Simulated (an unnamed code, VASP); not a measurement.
**Li in VASP and in the unnamed code**

```
Li
1.0
     0.00000    2.20200    2.33412
     2.20200    0.00000    2.33412
     2.20200    2.20200    0.00000
Li
1
Direct
  0.00000 0.00000 0.00000
```

Change from the starting cell: strain +0.0600 x Voigt [0, 0, 1, 0, 0, 0], atoms carried along.

Alike in both runs: task single point; functional r2SCAN; k mesh 18 × 18 × 18; occupations gaussian, width 0.15 eV; no spin polarisation.

```csv
,VASP,unnamed code
version,VASP 6.6.1,unnamed code
potentials or method,"VASP PAW PBE potentials, release 64 (Li_sv)","scalar-relativistic, plane waves, PAW"
plane-wave cutoff (eV),830,500
valence electrons in the cell,3,3
```

|  | VASP | unnamed code | unnamed code less VASP |
| --- | --- | --- | --- |
| gap on the k mesh at the Fermi level (eV) | none | none | - |
| pressure (GPa) | -1.0 | -0.9 | +0.12 |
| traceless stress, the component that is largest in VASP (GPa) | -0.28 | -0.24 | +0.040 |

VASP's potentials were made for PBE, not for r2SCAN. A gap of «none» marks a metal or a gap that the smearing closes.

Cost of the runs:

|  | VASP | unnamed code |
| --- | --- | --- |
| wall time | not given | 8.3 s |
| run on | 1 core | 1 thread |
| processor | virtual AMD Turin | Arm Neoverse V1 |
| launch command | `mpirun -np 1 vasp_std > vasp.out` | `dft run input.yaml --threads 1 --pin off --max-ram 2560MiB --backend cpu --events-out ev --progress --plain --runs-dir out` |

Each run was timed once on a host shared with other jobs, which can slow it. A run may also have computed things that aren't shown. The unnamed code was a development build. These times show the scale of the cost.
